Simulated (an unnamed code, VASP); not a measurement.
## Al3BN2 in VASP and in the unnamed code

```
CELL_PARAMETERS angstrom
5.07710 0.00000 0.00000
-2.53855 4.39690 0.00000
0.00000 0.00000 3.02980
ATOMIC_POSITIONS crystal
Al 0.50000 0.00000 0.50000
Al 0.50000 0.50000 0.50000
Al 0.00000 0.50000 0.50000
B 0.00000 0.00000 0.00000
N 0.33333 0.66667 0.00000
N 0.66667 0.33333 0.00000
```

Change from the starting cell: species swapped into the GdCo3B2 type (P6/mmm, No. 191).

Alike in both runs: task single point; functional PBE; k mesh 6 × 6 × 6; occupations gaussian, width 0.1 eV; no spin polarisation.

|  | VASP | unnamed code |
| --- | --- | --- |
| version | VASP 6.6.1 | unnamed code |
| potentials or method | VASP PAW PBE potentials, release 64 (Al, B, N) | scalar-relativistic, plane waves, PAW |
| plane-wave cutoff (eV) | 520 | 420 |
| valence electrons in the cell | 22 | 22 |

```tsv
	VASP	unnamed code	unnamed code less VASP
gap on the k mesh at the Fermi level (eV)	none	none	-
pressure (GPa)	-5.0	-4.9	+0.13
traceless stress, the component that is largest in VASP (GPa)	-46.39	-46.40	-0.002
```

A gap of «none» marks a metal or a gap that the smearing closes.

Time and hardware:

|  | VASP | unnamed code |
| --- | --- | --- |
| wall time | not given | 2.6 s |
| run on | 1 core | 1 thread |
| processor | AMD EPYC 7R13 | Intel Xeon at 2.7 GHz |
| launch command | `mpirun -np 1 vasp_std > vasp.out` | `dft run input.yaml --threads 1 --pin off --max-ram 2560MiB --backend cpu --events-out ev --progress --plain --runs-dir out` |

Each time is that of a single run on a host shared with other jobs, which can slow it. A run may also have computed things that aren't shown. The unnamed code was a development build.
